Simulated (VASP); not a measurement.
## Mo6CO: single point with PBE

System: Mo6CO, a slab with vacuum.

```
Mo C O
1.0
     4.46954    0.00000    0.00000
    -2.23477    3.87073    0.00000
     0.00000    0.00000   22.25944
Mo C O
6 1 1
Direct
  0.66667 0.33333 0.17970
  0.33333 0.66667 0.22069
  0.00000 0.00000 0.26167
  0.66667 0.33333 0.29901
  0.33333 0.66667 0.33552
  0.00000 0.00000 0.37105
  0.16667 0.33333 0.45371
  0.16667 0.33333 0.50583
```

```yaml
Program: VASP 6.6.1
Task: single point
Functional: PBE
Potentials_or_basis: VASP PAW PBE potentials, release 64 (Mo_sv, C, O)
Cutoff: 520 eV
k_mesh: 6 × 6 × 1
Occupations: gaussian, width 0.1 eV
Spin: no spin polarisation
Dipole_correction: yes
Further_INCAR_settings: ALGO = Normal; EDIFF = 1e-06; NBANDS = 57
```

```yaml
Largest_force: 2.059 eV/Å
Band_gap_on_the_k_mesh: 0.01 eV (least direct gap 0.07 eV)
```

Forces in eV/Å, atoms in the order of the input:
```
Mo   0.000 -0.074  1.661
Mo   0.000 -0.094 -0.375
Mo   0.000  0.171 -2.051
Mo   0.000  0.051 -0.636
Mo   0.000  0.104  0.609
Mo   0.000  0.387  1.656
C    0.000 -1.179 -1.327
O    0.000  0.633  0.463
```

Levels at points of the mesh, in eV from the valence-band top:
| k point | band 43 | band 44 | band 45 | band 46 | band 47 | band 48 | band 49 | band 50 | band 51 | band 52 |
| --- | --- | --- | --- | --- | --- | --- | --- | --- | --- | --- |
| (0.00, 0.00, 0.00) | -1.32 | -1.27 | -1.21 | -1.20 | -0.75 | 0.24 | 0.91 | 1.17 | 1.19 | 1.23 |
| (0.50, 0.00, 0.00) | -1.40 | -1.37 | -0.79 | -0.21 | 0.00 | 0.12 | 0.21 | 0.76 | 1.05 | 1.39 |
| (0.00, 0.50, 0.00) | -1.43 | -1.20 | -0.70 | -0.26 | -0.02 | 0.05 | 0.41 | 0.69 | 1.14 | 1.45 |

Wall time 7.2 min on 1 thread of Intel(R) Xeon(R) 6975P-C (Granite Rapids), on a shared host, peak memory 0.64 GiB.

Caveat: the smearing spreads over this small gap.
